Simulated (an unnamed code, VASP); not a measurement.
# One calculation of TePt, two programs

```
Te Pt
1.0
     1.98182    1.14421    6.61146
    -1.98182    1.14421    6.61146
     0.00000   -2.28841    6.61146
Te Pt
2 2
Direct
  0.59847 0.59847 0.59847
  0.40153 0.40153 0.40153
  0.86982 0.86982 0.86982
  0.13018 0.13018 0.13018
```

Alike in both runs: task single point; functional PBEsol; k mesh 15 × 15 × 15; occupations gaussian, width 0.15 eV; no spin polarisation.

|  | VASP | unnamed code |
| --- | --- | --- |
| version | VASP 6.6.1 | unnamed code |
| potentials or method | VASP PAW PBE potentials, release 64 (Te, Pt) | scalar-relativistic, plane waves, PAW |
| plane-wave cutoff (eV) | 520 | 420 |
| valence electrons in the cell | 32 | 68 |

```tsv
	VASP	unnamed code	unnamed code less VASP
gap on the k mesh at the Fermi level (eV)	none	none	-
pressure (GPa)	-0.1	0.0	+0.14
traceless stress, the component that is largest in VASP (GPa)	0.09	0.07	-0.015
rms of the force components (eV/Å)	0.005	0.006	+0.0011
```

VASP's potentials were made for PBE, not for PBEsol, and the unnamed code warns of the same on its side. Atom by atom the forces differ by 0.003 eV/Å (rms over components). A gap of «none» marks a metal or a gap that the smearing closes. The functional is the same, so the differences come from potentials, cutoffs and numerics. VASP's potentials hold 32 valence electrons a cell and the unnamed code's 68, so a difference there can come from the potentials and not from the codes.

Spin-orbit coupling is off throughout.

Cost of the runs:

|  | VASP | unnamed code |
| --- | --- | --- |
| wall time | not given | 64 s |
| run on | 1 core | 2 threads |
| processor | virtual AMD Turin | Arm Neoverse N1 |
| launch command | `mpirun -np 1 vasp_std > vasp.out` | `dft run input.yaml --threads 2 --pin off --max-ram 4096MiB --backend cpu --events-out ev --progress --plain --runs-dir out` |

Each time is that of a single run on a shared host, so it is rough. A time includes anything else that the run computed. The unnamed code was a development build. These times show the scale of the cost.
